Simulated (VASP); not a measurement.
# TiAgSnF6 (a cell with a defect) in VASP: single point with PBE

Aim: the single point of TiAgSnF6 (a cell with a defect) with PBE.

All numbers are computed with VASP 6.6.1; they aren't measurements. Logs are shortened: lines on timing, memory, paths and dates and some standing lists are left out, and cuts for length are marked.

## (1) The cell of the first run

The cell holds a defect, 9 atoms: a = 5.535 Å, b = 5.570 Å, c = 6.035 Å, α = 116.21°, β = 89.08°, γ = 117.64°.

## (2) Single point, PBE

Input file POSCAR:

```
TiAgSnF6
1.0
    5.5344570000      0.0593630000      0.0459500000
   -2.6371260000      4.9064960000     -0.0289320000
    0.0852730000     -2.9495470000      5.2648790000
F Ag Sn Ti
6 1 1 1
Direct
    0.2463380000      0.8354590000      0.7298100000
    0.7417770000      0.1444960000      0.2589280000
    0.5777470000      0.4550750000      0.7175460000
    0.4189000000      0.5724480000      0.2852190000
    0.8711660000      0.1043360000      0.7164550000
    0.1444230000      0.8820910000      0.2688530000
    0.0016400000      0.0007700000      0.0111060000
    0.4781480000      0.9897790000      0.4952170000
    0.7929870000      0.5619480000      0.3516980000
```

Input file INCAR.step1:

```
PREC = Accurate
ENCUT = 520
EDIFF = 1E-6
ISMEAR = 1
SIGMA = 0.0257
LREAL = False
LASPH = True
NELM = 100
ALGO = Normal
ISIF = 2
LWAVE = False
LCHARG = True
LMAXMIX = 4
GGA = PE
NBANDS = 50
NELECT = 77.0
```

Input file KPOINTS.step1:

```
regular mesh
0
Gamma
  4 4 4
```

Input file INCAR.step2:

```
PREC = Accurate
ENCUT = 520
EDIFF = 1E-6
ISMEAR = -5
SIGMA = 0.0257
LREAL = False
LASPH = True
NELM = 100
ALGO = Normal
ISIF = 2
LWAVE = False
LCHARG = False
LMAXMIX = 4
GGA = PE
LORBIT = 11
NBANDS = 50
NEDOS = 1001
ICHARG = 11
NELECT = 77.0
```

Input file KPOINTS.step2:

```
regular mesh
0
Gamma
  6 6 6
```

Potentials or basis: VASP PAW PBE potentials, release 64 (F, Ag, Sn_d, Ti_sv).

On the command line:

```bash
$ cat potpaw_PBE.64/F/POTCAR potpaw_PBE.64/Ag/POTCAR potpaw_PBE.64/Sn_d/POTCAR potpaw_PBE.64/Ti_sv/POTCAR > POTCAR
$ cp INCAR.step1 INCAR
$ cp KPOINTS.step1 KPOINTS
$ mpirun -np 1 vasp_std > vasp.out
$ cp INCAR.step2 INCAR
$ cp KPOINTS.step2 KPOINTS
$ mpirun -np 1 vasp_std > vasp.out
```

OUTCAR:

```text
PREC = Accurate
   ENCUT = 520
   EDIFF = 1E-6
   ISMEAR = -5
   LREAL = False
   LASPH = True
   NELM = 100
   ISIF = 2
   GGA = PE
   LORBIT = 11
   ICHARG = 11
   NELECT = 77.0

 ion  position               nearest neighbor table
   1  0.246  0.835  0.730-   8 2.09   7 2.29
   2  0.742  0.144  0.259-   9 2.01   8 2.18   7 2.21
   3  0.578  0.455  0.718-   8 2.11   7 2.58
   4  0.419  0.572  0.285-   8 1.95   9 2.15   7 2.62
   5  0.871  0.104  0.716-   8 2.23   7 2.31
   6  0.144  0.882  0.269-   8 1.99   9 2.18   7 2.22
   7  0.002  0.001  0.011-   2 2.21   6 2.22   1 2.29   5 2.31   3 2.58   4 2.62
   8  0.478  0.990  0.495-   4 1.95   6 1.99   1 2.09   3 2.11   2 2.18   5 2.23   9 3.27
   9  0.793  0.562  0.352-   2 2.01   4 2.15   6 2.18   8 3.27

  LATTYP: Found a triclinic cell.
 ALAT       =    13.7085449061
 B/A-ratio  =     0.4482351489
 C/A-ratio  =     1.4953353921
 COS(alpha) =     0.0044358339
 COS(beta)  =     0.5926862532
 COS(gamma) =     0.8037461010

  Lattice vectors:

 A1 = ( -10.7234360000,   6.8040820000,   5.1610650000)
 A2 = (  -2.5518530000,   1.9569490000,   5.2359470000)
 A3 = ( -13.8765860000,  10.6868640000, -10.6505900000)

Analysis of symmetry for initial positions (statically):
=====================================================================
 Subroutine PRICEL returns:
 Original cell was already a primitive cell.

 Routine SETGRP: Setting up the symmetry group for a
 triclinic supercell.

 Subroutine GETGRP returns: Found  1 space group operations
 (whereof  1 operations were pure point group operations)
 out of a pool of  2 trial point group operations.

The static configuration has the point symmetry C_1 .

Analysis of symmetry for dynamics (positions and initial velocities):
=====================================================================
 Subroutine PRICEL returns:
 Original cell was already a primitive cell.

 Routine SETGRP: Setting up the symmetry group for a
 triclinic supercell.

 Subroutine GETGRP returns: Found  1 space group operations
 (whereof  1 operations were pure point group operations)
 out of a pool of  2 trial point group operations.

The dynamic configuration has the point symmetry C_1 .

 Subroutine INISYM returns: Found  1 space group operations
 (whereof  1 operations are pure point group operations),
 and found     1 'primitive' translations

----------------------------------------------------------------------------------------

                                     Primitive cell

  volume of cell :     143.6566

  direct lattice vectors                    reciprocal lattice vectors
     5.534457000  0.059363000  0.045950000     0.179224366  0.096630977  0.051232822
    -2.637126000  4.906496000 -0.028932000    -0.003119039  0.202805291  0.113668274
     0.085273000 -2.949547000  5.264879000    -0.001581347  0.000271112  0.190115386

  length of vectors
     5.534966093  5.570365661  6.035399728     0.209961237  0.232508475  0.190122156

  position of ions in fractional coordinates (direct lattice)
     0.246338000  0.835459000  0.729810000
     0.741777000  0.144496000  0.258928000
     0.577747000  0.455075000  0.717546000
     0.418900000  0.572448000  0.285219000
     0.871166000  0.104336000  0.716455000
     0.144423000  0.882091000  0.268853000
     0.001640000  0.000770000  0.011106000
     0.478148000  0.989779000  0.495217000
     0.792987000  0.561948000  0.351698000

  ion indices of the primitive-cell ions
   primitive index   ion index
                 1           1
                 2           2
                 3           3
                 4           4
                 5           5
                 6           6
                 7           7
                 8           8
                 9           9

----------------------------------------------------------------------------------------

 KPOINTS: regular mesh

Automatic generation of k-mesh.
 Grid dimensions read from file:
 generate k-points for:    6    6    6

 Generating k-lattice:

  Cartesian coordinates                     Fractional coordinates (reciprocal lattice)
     0.029870728  0.016105163  0.008538804     0.166666667  0.000000000  0.000000000
    -0.000519840  0.033800882  0.018944712     0.000000000  0.166666667 -0.000000000
    -0.000263558  0.000045185  0.031685898     0.000000000  0.000000000  0.166666667

  Length of vectors
     0.034993540  0.038751413  0.031687026

  Shift w.r.t. Gamma in fractional coordinates (k-lattice)
     0.000000000  0.000000000  0.000000000

 TETIRR: Found    648 inequivalent tetrahedra from     1296

 Subroutine IBZKPT returns following result:
 ===========================================

 Found    112 irreducible k-points:

 Following reciprocal coordinates:
            Coordinates               Weight
  0.000000  0.000000  0.000000      1.000000
  0.166667  0.000000 -0.000000      2.000000
  0.333333  0.000000 -0.000000      2.000000
  0.500000  0.000000 -0.000000      1.000000
 -0.000000  0.166667 -0.000000      2.000000
  0.166667  0.166667 -0.000000      2.000000
[... 16 lines left out ...]
  0.333333 -0.000000  0.166667      2.000000
  0.500000 -0.000000  0.166667      2.000000
 [... further k-points ...]
   k-points           NKPTS =    112   k-points in BZ     NKDIM =    112   number of bands    NBANDS=     50
   number of dos      NEDOS =   1001   number of ions     NIONS =      9
   total plane-waves  NPLWV =  84672
   dimension x,y,z NGX =    42 NGY =   42 NGZ =   48
   dimension x,y,z NGXF=    84 NGYF=   84 NGZF=   96
   ions per type =               6   1   1   1
   NGX,Y,Z   is equivalent  to a cutoff of  12.61, 12.53, 13.22 a.u.
   NGXF,Y,Z  is equivalent  to a cutoff of  25.23, 25.07, 26.44 a.u.
 SYSTEM =  unknown system
   PREC   = accura    normal or accurate (medium, high low for compatibility)
   ISTART =      0    job   : 0-new  1-cont  2-samecut
   ICHARG =     11    charge: 1-file 2-atom 10-const
   ISPIN  =      1    spin polarized calculation?
   LNONCOLLINEAR =      F non collinear calculations
   LSORBIT =      F    spin-orbit coupling
   LASPH  =      T    aspherical Exc in radial PAW
   ENCUT  =  520.0 eV  38.22 Ry    6.18 a.u.  10.29 10.36 11.22*2*pi/ulx,y,z
   NELM   =    100;   NELMIN=  2; NELMDL=  0     # of ELM steps
   EDIFF  = 0.1E-05   stopping-criterion for ELM
   LREAL  =      F    real-space projection
   EDIFFG = 0.1E-04   stopping-criterion for IOM
   NSW    =      0    number of steps for IOM
   IBRION =     -1    ionic relax: 0-MD 1-quasi-New 2-CG
   NFREE  =      0    steps in history (QN), initial steepest desc. (CG)
   ISIF   =      2    stress and relaxation
   ISYM   =      2    0-nonsym 1-usesym 2-fastsym
   POTIM  = 0.5000    time-step for ionic-motion
   TEBEG  =    0.0;   TEEND  =   0.0 temperature during run
   PSTRESS=    0.0 pullay stress
   NELECT =      77.0000    total number of electrons
   NUPDOWN=      -1.0000    fix difference up-down
   EMIN   =  10.00;   EMAX   =-10.00  energy-range for DOS
   EFERMI =   0.00;   METHOD = LEGACY
   ISMEAR =    -5;   SIGMA  =   0.03  broadening in eV -4-tet -1-fermi 0-gaus
   EFERMI_NEDOS =   21; number of points for ismear=-14 and -15
   IALGO  =     38    algorithm
   IMIX   =      4    mixing-type and parameters
     AMIX     =   0.40;   BMIX     =  1.00
     AMIX_MAG =   1.60;   BMIX_MAG =  1.00
  volume/ion in A,a.u.               =      15.96       107.72
  Fermi-wavevector in a.u.,A,eV,Ry     =   1.329831  2.513016 24.061235  1.768451
  Thomas-Fermi vector in A             =   2.458964
   LORBIT       =     11    0 simple, 1 ext, 2 COOP (PROOUT), +10 PAW based schemes
   GGA     = PE    functional components
   LHFCALC =     F    Hartree Fock is set to
   AEXX    =    0.0000 exact exchange contribution
   IVDW    =     0    specifies the selected vdW correction
   LEPSILON=     F    determine dielectric tensor
   LRPA    =     F    only Hartree local field effects (RPA)
 non-spin polarized calculation
 Fermi weights with tetrahedron method with Bloechl corrections
  energy-cutoff  :      520.00
  volume of cell :      143.66
 maximum number of plane-waves:      3885
 NGX is ok and might be reduce to    42

 number of electron      77.0000008 magnetization

 Free energy of the ion-electron system (eV)
  ---------------------------------------------------
  ext. energy  EPLUGINS =         0.00000000
  ---------------------------------------------------
  free energy    TOTEN  =       -47.40279487 eV

  energy without entropy =      -47.40279487  energy(sigma->0) =      -47.40279487

 E-fermi :   2.2483     XC(G=0):  -8.9042

 val. band max:        2.2490278046   @ k =  -0.1667  -0.3333   0.1667
 cond. band min:       2.2474995569   @ k =  -0.3333   0.1667   0.3333
 fundamental gap:     -0.0015282477
 Fermi energy:         2.2482670177

 k-point     1 :       0.0000    0.0000    0.0000
  band No.  band energies     occupation
      1     -57.0128      2.00000
      2     -33.3065      2.00000
      3     -33.1643      2.00000
      4     -33.1401      2.00000
      5     -22.8830      2.00000
      6     -22.7338      2.00000
[... 42 lines left out ...]
     49       9.9658      0.00000
     50      10.5604      0.00000

 k-point     2 :       0.1667    0.0000   -0.0000
  band No.  band energies     occupation
      1     -57.0128      2.00000
      2     -33.3065      2.00000
      3     -33.1645      2.00000
      4     -33.1401      2.00000
      5     -22.8838      2.00000
      6     -22.7293      2.00000
[... 42 lines left out ...]
     49       9.8271      0.00000
     50      10.5967      0.00000

 k-point     3 :       0.3333    0.0000   -0.0000
  band No.  band energies     occupation
      1     -57.0128      2.00000
      2     -33.3066      2.00000
      3     -33.1649      2.00000
      4     -33.1401      2.00000
      5     -22.8855      2.00000
      6     -22.7205      2.00000
[... 42 lines left out ...]
     49       9.8786      0.00000
     50      10.4302      0.00000

 k-point     4 :       0.5000    0.0000   -0.0000
  band No.  band energies     occupation
      1     -57.0128      2.00000
      2     -33.3067      2.00000
      3     -33.1651      2.00000
      4     -33.1401      2.00000
      5     -22.8862      2.00000
      6     -22.7164      2.00000
[... 999 lines left out ...]
 k-point    23 :       0.3333   -0.0000    0.1667
  band No.  band energies     occupation
      1     -57.0128      2.00000
      2     -33.3066      2.00000
      3     -33.1649      2.00000
      4     -33.1401      2.00000
      5     -22.8852      2.00000
      6     -22.7199      2.00000
[... 42 lines left out ...]
     49      10.0977      0.00000
     50      10.6395      0.00000

 k-point    24 :       0.5000   -0.0000    0.1667
  band No.  band energies     occupation
      1     -57.0128      2.00000
      2     -33.3067      2.00000
      3     -33.1651      2.00000
      4     -33.1401      2.00000
      5     -22.8864      2.00000
      6     -22.7162      2.00000
[... 42 lines left out ...]
     49       9.9393      0.00000
     50      10.5859      0.00000

 [... further k-points ...]

------------------------ aborting loop because EDIFF is reached ----------------------------------------

  FORCE on cell =-STRESS in cart. coord.  units (eV):
  Direction    XX          YY          ZZ          XY          YZ          ZX
  --------------------------------------------------------------------------------------
  -------------------------------------------------------------------------------------
  Total      -18.5848376    -19.7545397    -21.5319512     -0.6731567      0.1500938     -0.0000683
  in kB     -207.2734268   -220.3189085   -240.1420669     -7.5075982      1.6739696     -0.0007614
  external PRESSURE =    -222.5781341 kB  Pullay stress =       0.0000000 kB

 VOLUME and BASIS-vectors are now :
 -----------------------------------------------------------------------------
  energy-cutoff  :      520.00
  volume of cell :      143.66
      direct lattice vectors                 reciprocal lattice vectors
     5.534457000  0.059363000  0.045950000     0.179224366  0.096630977  0.051232822
    -2.637126000  4.906496000 -0.028932000    -0.003119039  0.202805291  0.113668274
     0.085273000 -2.949547000  5.264879000    -0.001581347  0.000271112  0.190115386

 POSITION                                       TOTAL-FORCE (eV/Angst)
 -----------------------------------------------------------------------------------
     -0.77763      1.96119      3.82951        -0.167434      0.786404     -1.632541
      3.74636     -0.01072      1.39313        -1.363432      1.172073      0.782872
      2.05861      0.15068      3.79117         0.928897     -0.391389     -1.747727
      0.83309      1.99231      1.50433         2.084320     -0.909345     -0.712604
      4.60738     -1.54958      3.80906        -1.055352     -0.611130     -1.923675
     -1.50396      3.54355      1.39659        -1.059301     -1.728963      0.046895
      0.00799     -0.02888      0.05852         0.109971      0.289385     -0.987807
      0.07835      3.42407      2.60059         1.053379      1.317967      4.824103
      2.93682      1.76692      1.87183        -0.531048      0.074999      1.350483
 -----------------------------------------------------------------------------------
    total drift:                                0.004747      0.005584     -0.000330

  FREE ENERGIE OF THE ION-ELECTRON SYSTEM (eV)
  ---------------------------------------------------
  free  energy   TOTEN  =       -47.4027948696 eV

  energy  without entropy=      -47.4027948696  energy(sigma->0) =      -47.40279487

 total charge

# of ion       s       p       d       tot
------------------------------------------
    1        1.744   4.247   0.000   5.991
    2        1.743   4.292   0.000   6.035
    3        1.745   4.227   0.000   5.972
    4        1.744   4.310   0.000   6.054
    5        1.742   4.231   0.000   5.973
    6        1.743   4.309   0.000   6.052
    7        0.136   0.125   9.269   9.530
    8        0.856   0.808  10.256  11.920
    9        2.082   6.030   1.551   9.664
--------------------------------------------------
tot         13.534  32.580  21.076  67.190
```

Wall time 17 min (1 thread of Intel Xeon Platinum 8375C at 2.90GHz (Ice Lake), shared host); peak memory 0.81 GiB.

Results:

```yaml
Valence_electrons_inside_the_program's_atomic_spheres: F 5.99, 6.04, 5.97, 6.05 (each value once); Ag 9.53; Sn 11.92; Ti 9.66
```

Caveat: the cell carries a net charge on a neutralising background, which shifts energy and pressure; the cell is charged against a uniform background, so pressure and absolute levels hang on convention; spin-orbit coupling is left out, which moves the levels of the heavy elements; an odd number of electrons without spin polarisation forces a metal; a magnetic or distorted state may lie lower; semilocal functionals often make such compounds metallic where correlation or magnetic order opens a gap, which also shifts bond lengths.
